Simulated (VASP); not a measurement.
# Li2S (Fm-3m) in VASP: single point with LDA

Aim: the single point of Li2S with LDA.

Everything below comes from runs of VASP 6.6.1. Logs are shortened: lines on timing, memory, paths and dates and some standing lists are left out, and cuts for length are marked.

### Step 1. The cell of the first run

It takes space group Fm-3m (No. 225, cubic). The conventional cell has a = 5.689 Å, b = 5.689 Å, c = 5.689 Å, α = 90.00°, β = 90.00°, γ = 90.00°. Within 3.3 Å of Li (site symmetry -43m) lie 4 S at 2.46 Å and 6 Li at 2.84 Å. Within 3.3 Å of S (site symmetry m-3m) lie 8 Li at 2.46 Å.

### Step 2. Single point, LDA

The input, INCAR:

```
SYSTEM = Li2S
  PREC = Accurate
  ENCUT = 750
  EDIFF = 1E-6
  ISMEAR = 1
  SIGMA = 0.02
  LREAL = .FALSE.
  LASPH = .TRUE.
  NELM = 120
  ALGO = Normal
  ISIF = 2
  LWAVE = .FALSE.
  LCHARG = .FALSE.
  GGA = CA
  NBANDS = 13
  GGA_COMPAT = .FALSE.
```

The input, KPOINTS:

```
Automatic mesh
0
G
  4 4 4
  0 0 0
```

The input, POSCAR:

```
Li2S
1.0
    0.0000000000      2.8445000000      2.8445000000
    2.8445000000      0.0000000000      2.8445000000
    2.8445000000      2.8445000000      0.0000000000
Li S
2 1
Direct
    0.2500000000      0.2500000000      0.2500000000
    0.7500000000      0.7500000000      0.7500000000
    0.0000000000      0.0000000000      0.0000000000
```

Potentials or basis: VASP PAW LDA potentials, release 64 (Li_sv, S).

Started as:

```sh
$ cat potpaw_LDA.64/Li_sv/POTCAR potpaw_LDA.64/S/POTCAR > POTCAR
$ mpirun -np 1 vasp_std > vasp.out
```

OUTCAR:

```text
SYSTEM = Li2S
   PREC = Accurate
   ENCUT = 750
   EDIFF = 1E-6
   ISMEAR = 1
   LREAL = .FALSE.
   LASPH = .TRUE.
   NELM = 120
   ISIF = 2
   GGA = CA

 ion  position               nearest neighbor table
   1  0.250  0.250  0.250-   3 2.46   3 2.46   3 2.46   3 2.46
   2  0.750  0.750  0.750-   3 2.46   3 2.46   3 2.46   3 2.46
   3  0.000  0.000  0.000-   2 2.46   2 2.46   2 2.46   1 2.46   2 2.46   1 2.46   1 2.46   1 2.46

  LATTYP: Found a face centered cubic cell.
 ALAT       =     5.6890000000

  Lattice vectors:

 A1 = (   0.0000000000,   2.8445000000,   2.8445000000)
 A2 = (   2.8445000000,   0.0000000000,   2.8445000000)
 A3 = (   2.8445000000,   2.8445000000,   0.0000000000)

Analysis of symmetry for initial positions (statically):
=====================================================================
 Subroutine PRICEL returns:
 Original cell was already a primitive cell.

 Routine SETGRP: Setting up the symmetry group for a
 face centered cubic supercell.

 Subroutine GETGRP returns: Found 48 space group operations
 (whereof 48 operations were pure point group operations)
 out of a pool of 48 trial point group operations.

The static configuration has the point symmetry O_h .

Analysis of symmetry for dynamics (positions and initial velocities):
=====================================================================
 Subroutine PRICEL returns:
 Original cell was already a primitive cell.

 Routine SETGRP: Setting up the symmetry group for a
 face centered cubic supercell.

 Subroutine GETGRP returns: Found 48 space group operations
 (whereof 48 operations were pure point group operations)
 out of a pool of 48 trial point group operations.

The dynamic configuration has the point symmetry O_h .

 Subroutine INISYM returns: Found 48 space group operations
 (whereof 48 operations are pure point group operations),
 and found     1 'primitive' translations

----------------------------------------------------------------------------------------

                                     Primitive cell

  volume of cell :      46.0307

  direct lattice vectors                    reciprocal lattice vectors
     0.000000000  2.844500000  2.844500000    -0.175777817  0.175777817  0.175777817
     2.844500000  0.000000000  2.844500000     0.175777817 -0.175777817  0.175777817
     2.844500000  2.844500000  0.000000000     0.175777817  0.175777817 -0.175777817

  length of vectors
     4.022730478  4.022730478  4.022730478     0.304456110  0.304456110  0.304456110

  position of ions in fractional coordinates (direct lattice)
     0.250000000  0.250000000  0.250000000
     0.750000000  0.750000000  0.750000000
     0.000000000  0.000000000  0.000000000

  ion indices of the primitive-cell ions
[... 74 lines left out ...]
   ISMEAR =     1;   SIGMA  =   0.02  broadening in eV -4-tet -1-fermi 0-gaus
   EFERMI_NEDOS =   21; number of points for ismear=-14 and -15
   IALGO  =     38    algorithm
   IMIX   =      4    mixing-type and parameters
     AMIX     =   0.40;   BMIX     =  1.00
     AMIX_MAG =   1.60;   BMIX_MAG =  1.00
  volume/ion in A,a.u.               =      15.34       103.54
  Fermi-wavevector in a.u.,A,eV,Ry     =   1.045810  1.976294 14.880934  1.093718
  Thomas-Fermi vector in A             =   2.180621
   LORBIT       =      0    0 simple, 1 ext, 2 COOP (PROOUT), +10 PAW based schemes
   GGA     = CA    functional components
   LHFCALC =     F    Hartree Fock is set to
   AEXX    =    0.0000 exact exchange contribution
   IVDW    =     0    specifies the selected vdW correction
   LEPSILON=     F    determine dielectric tensor
   LRPA    =     F    only Hartree local field effects (RPA)
 non-spin polarized calculation
 Methfessel and Paxton  Order N= 1 SIGMA  =   0.02
  energy-cutoff  :      750.00
  volume of cell :       46.03
 maximum number of plane-waves:      2180
   NGX = 17   NGY = 17   NGZ = 17

 number of electron      11.9999998 magnetization

 Free energy of the ion-electron system (eV)
  ---------------------------------------------------
  ext. energy  EPLUGINS =         0.00000000
  ---------------------------------------------------
  free energy    TOTEN  =       -12.97972725 eV

  energy without entropy =      -12.97972725  energy(sigma->0) =      -12.97972725

 E-fermi :   1.5267     XC(G=0):  -8.8385

 val. band max:        1.4194884890   @ k =   0.0000   0.0000   0.0000
 cond. band min:       4.5798268680   @ k =   0.5000   0.5000   0.0000
 fundamental gap:      3.1603383789
 Fermi energy:         1.5266706734

 k-point     1 :       0.0000    0.0000    0.0000
  band No.  band energies     occupation
      1     -41.7804      2.00000
      2     -41.7312      2.00000
      3      -9.5672      2.00000
      4       1.4195      2.00000
      5       1.4195      2.00000
      6       1.4195      2.00000
      7       5.5024      0.00000
      8       7.4323      0.00000
      9       7.4323      0.00000
     10       7.4323      0.00000
     11      12.5501      0.00000
     12      12.5501      0.00000
     13      13.5674      0.00000
[... 98 lines left out ...]
  band No.  band energies     occupation
      1     -41.7545      2.00000
      2     -41.7545      2.00000
      3      -8.9876      2.00000
      4      -0.4515      2.00000
      5      -0.4515      2.00000
      6      -0.4185      2.00000
      7       6.7336      0.00000
      8       8.4740      0.00000
      9      10.1936      0.00000
     10      10.1936      0.00000
     11      13.0989      0.00000
     12      13.0989      0.00000
     13      13.9546      0.00000

------------------------ aborting loop because EDIFF is reached ----------------------------------------

  FORCE on cell =-STRESS in cart. coord.  units (eV):
  Direction    XX          YY          ZZ          XY          YZ          ZX
  --------------------------------------------------------------------------------------
  -------------------------------------------------------------------------------------
  Total       -0.7694447     -0.7694447     -0.7694447     -0.0000000     -0.0000000      0.0000000
  in kB      -26.7818270    -26.7818270    -26.7818270     -0.0000000     -0.0000000      0.0000000
  external PRESSURE =     -26.7818270 kB  Pullay stress =       0.0000000 kB

 VOLUME and BASIS-vectors are now :
 -----------------------------------------------------------------------------
  energy-cutoff  :      750.00
  volume of cell :       46.03
      direct lattice vectors                 reciprocal lattice vectors
     0.000000000  2.844500000  2.844500000    -0.175777817  0.175777817  0.175777817
     2.844500000  0.000000000  2.844500000     0.175777817 -0.175777817  0.175777817
     2.844500000  2.844500000  0.000000000     0.175777817  0.175777817 -0.175777817

 POSITION                                       TOTAL-FORCE (eV/Angst)
 -----------------------------------------------------------------------------------
      1.42225      1.42225      1.42225         0.000000      0.000000      0.000000
      4.26675      4.26675      4.26675        -0.000000     -0.000000     -0.000000
      0.00000      0.00000      0.00000         0.000000     -0.000000      0.000000
 -----------------------------------------------------------------------------------
    total drift:                                0.000000      0.000000      0.000000

  FREE ENERGIE OF THE ION-ELECTRON SYSTEM (eV)
  ---------------------------------------------------
  free  energy   TOTEN  =       -12.9797272527 eV

  energy  without entropy=      -12.9797272527  energy(sigma->0) =      -12.97972725
```

OSZICAR:

```text
N       E                     dE             d eps       ncg     rms          rms(c)
DAV:   1     0.492668205939E+02    0.49267E+02   -0.68090E+03   208   0.116E+03
DAV:   2    -0.525586912903E+01   -0.54523E+02   -0.52213E+02   261   0.219E+02
DAV:   3    -0.131313207244E+02   -0.78755E+01   -0.78249E+01   400   0.511E+01
DAV:   4    -0.133206980356E+02   -0.18938E+00   -0.18934E+00   277   0.111E+01
DAV:   5    -0.133255443454E+02   -0.48463E-02   -0.48459E-02   347   0.135E+00    0.388E+00
DAV:   6    -0.130153635861E+02    0.31018E+00   -0.49641E-01   241   0.275E+00    0.281E+00
DAV:   7    -0.129817410832E+02    0.33623E-01   -0.11190E-01   298   0.143E+00    0.166E+00
DAV:   8    -0.129802673696E+02    0.14737E-02   -0.18845E-02   288   0.756E-01    0.757E-01
DAV:   9    -0.129797752482E+02    0.49212E-03   -0.62630E-04   285   0.137E-01    0.453E-01
DAV:  10    -0.129797266772E+02    0.48571E-04   -0.42959E-04   228   0.105E-01    0.102E-01
DAV:  11    -0.129797273476E+02   -0.67046E-06   -0.22441E-05   300   0.342E-02    0.629E-02
DAV:  12    -0.129797272527E+02    0.94932E-07   -0.26603E-06   258   0.113E-02
   1 F= -.12979727E+02 E0= -.12979727E+02  d E =0.502312E-14
```

stdout:

```text
POSCAR found type information on POSCAR LiS
 POSCAR found :  2 types and       3 ions
 scaLAPACK will be used
 LDA part: xc-table for (Slater(with rela. corr.)+CA(PZ))
 , standard interpolation
 POSCAR, INCAR and KPOINTS ok, starting setup
 FFT: planning ... GRIDC
 FFT: planning ... GRID_SOFT
 FFT: planning ... GRID
 WAVECAR not read
 entering main loop
```

Run time: 7.1 s. Hardware: 1 thread of Intel Xeon Platinum 8259CL at 2.50GHz (Skylake/Cascade Lake), shared host; peak memory 0.16 GiB.

Results:

```
Free energy            : -12.9797 eV
Pressure               : -2.7 GPa
Band gap on the k mesh : 3.16 eV (least direct gap 4.08 eV)
```

Levels at points of the mesh, in eV from the valence-band top:
| k point | band 4 | band 5 | band 6 | band 7 | band 8 | band 9 |
| --- | --- | --- | --- | --- | --- | --- |
| (0.00, 0.00, 0.00) | 0.00 | 0.00 | 0.00 | 4.08 | 6.01 | 6.01 |
| (0.50, 0.00, 0.00) | -2.95 | -0.53 | -0.53 | 5.94 | 6.37 | 6.37 |
| (0.50, 0.50, 0.00) | -2.20 | -1.48 | -1.48 | 3.16 | 6.98 | 10.85 |

Caveat: the k points lie up to 0.48 Å⁻¹ apart. A k mesh can miss the band edges.
